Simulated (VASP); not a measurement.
The system is KMgF3.

```
CELL_PARAMETERS angstrom
4.05419 0.00000 0.00000
0.00000 4.05419 0.00000
0.00000 0.00000 4.05419
ATOMIC_POSITIONS crystal
K 0.50000 0.50000 0.50000
Mg 0.00000 0.00000 0.00000
F 0.50000 0.00000 0.00000
F 0.00000 0.50000 0.00000
F 0.00000 0.00000 0.50000
```

- Program: VASP 6.6.1
- Task: relaxation of cell and atoms
- Functional: LDA
- Potentials or basis: VASP PAW LDA potentials, release 64 (K_sv, Mg_sv, F)
- Cutoff: 840 eV
- k mesh: 6 × 6 × 6
- Occupations: gaussian, width 0.02 eV
- Spin: no spin polarisation

At the start: pressure -7.2 GPa; volume 13.33 Å³/atom.

**Question.** How do energy, volume and symmetry change on relaxing?

**Answer.** Over 3 steps the energy falls by 32.4 meV/atom and the volume is 12.02 Å³/atom (-9.8 %); space group Pm-3m (No. 221, to 0.1 Å) before and after.

The path:
| step | energy change (eV) | largest force (eV/Å) | pressure (GPa) | volume (Å³) |
| --- | --- | --- | --- | --- |
| 1 | 0.0000 | 0.0000 | -7.20 | 66.64 |
| 2 | -0.1577 | 0.0000 | -1.34 | 61.03 |
| 3 | -0.1618 | 0.0000 | -0.04 | 60.09 |

Final structure:
```xyz
5
Lattice="3.9168 0.0000 0.0000 0.0000 3.9168 0.0000 0.0000 0.0000 3.9168" Properties=species:S:1:pos:R:3 pbc="T T T"
K     1.9584    1.9584    1.9584
Mg    0.0000    0.0000    0.0000
F     1.9584    0.0000    0.0000
F     0.0000    1.9584    0.0000
F     0.0000    0.0000    1.9584
```

Cost: the LDA cell relaxation behind this (5 atoms in its input) took 2.4 min of wall time on one MPI rank of Intel Xeon Platinum 8259CL (Skylake/Cascade Lake). The command was `mpirun -np 1 vasp_std > vasp.out`. The host was shared with other jobs, which can slow a run.
